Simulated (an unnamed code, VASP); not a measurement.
## Sr2MgTe3 in VASP and in the unnamed code

Contents of INCAR:

```
SYSTEM = Sr2MgTe3
PREC     = Accurate       ! precision mode
ENCUT    = 520            ! plane-wave cutoff, eV
EDIFF    = 1E-6           ! SCF threshold, eV
ISMEAR   = 0              ! smearing method
SIGMA    = 0.01           ! smearing width, eV
LREAL    = .FALSE.        ! projectors in reciprocal space
LASPH    = .TRUE.         ! aspherical terms in the spheres
NELM     = 80             ! most SCF steps
ALGO     = Normal         ! electronic algorithm
ISIF     = 2              ! what is computed and relaxed
LWAVE    = .FALSE.        ! write WAVECAR
LCHARG   = .FALSE.        ! write CHGCAR
GGA      = PE             ! functional
NBANDS   = 29             ! bands
```

Contents of KPOINTS:

```
regular mesh
0
G
  6 6 6
  0 0 0
```

Contents of POSCAR:

```
Sr2MgTe3
1.0
   -2.2708192441      2.2708192441      9.4416032064
    2.2708192441     -2.2708192441      9.4416032064
    2.2708192441      2.2708192441     -9.4416032064
Mg Te Sr
1 3 2
Direct
    0.0000000000      0.0000000000      0.0000000000
    0.8428639290      0.8428639290      0.0000000000
    0.1571360710      0.1571360710      0.0000000000
    0.5000000000      0.5000000000      0.0000000000
    0.3337821982      0.3337821982      0.0000000000
    0.6662178018      0.6662178018      0.0000000000
```

Input for the unnamed code:

```yaml
crystal:
  lattice:
    - [-2.2708192441, 2.2708192441, 9.4416032064]
    - [2.2708192441, -2.2708192441, 9.4416032064]
    - [2.2708192441, 2.2708192441, -9.4416032064]
  atoms:
    - { symbol: Mg, position: [0.0, 0.0, 0.0] }
    - { symbol: Te, position: [0.842863929, 0.842863929, 0.0] }
    - { symbol: Sr, position: [0.3337821982, 0.3337821982, 0.0] }
    - { symbol: Te, position: [0.157136071, 0.157136071, 0.0] }
    - { symbol: Sr, position: [0.6662178018, 0.6662178018, 0.0] }
    - { symbol: Te, position: [0.5, 0.5, 0.0] }
kpoints:
  mp_grid: { grid: [6, 6, 6] }
hamiltonian:
  xc: pbe
scf:
  occupations: { method: fixed }
  n_extra_bands: 5
output:
  forces: true
  stress: true
  eigenvalues: true
```

Alike in both runs: task single point; functional PBE; k mesh 6 × 6 × 6; no spin polarisation.

|  | VASP | unnamed code |
| --- | --- | --- |
| version | VASP 6.6.1 | unnamed code |
| potentials or method | VASP PAW PBE potentials, release 64 (Mg, Te, Sr_sv) | plane waves, PAW |
| plane-wave cutoff (eV) | 520 | 420 |
| occupations | gaussian, width 0.01 eV | fixed |
| valence electrons in the cell | 40 | 78 |

The unnamed code gave:

- gap on the k mesh at the Fermi level (eV): 1.54
- pressure (GPa): 2.5
- rms of the force components (eV/Å): 0.036

Task: Estimate VASP's values.

Result: gap on the k mesh at the Fermi level (eV): 1.52; pressure (GPa): 2.6; rms of the force components (eV/Å): 0.038.

VASP's potentials hold 40 valence electrons a cell and the unnamed code's 78, so a difference there can come from the potentials and not from the codes.

Spin-orbit coupling is off throughout.

How long it took:

- unnamed code: 7.1 s of wall time on 2 threads of an Arm Neoverse V1, started by `dft run input.yaml --threads 2 --pin off --max-ram 3686MiB --backend cpu --events-out ev --progress --plain --runs-dir out`.

Each run was timed once on a shared host, so it is rough. A run may also have computed things that aren't shown. The unnamed code was a development build.
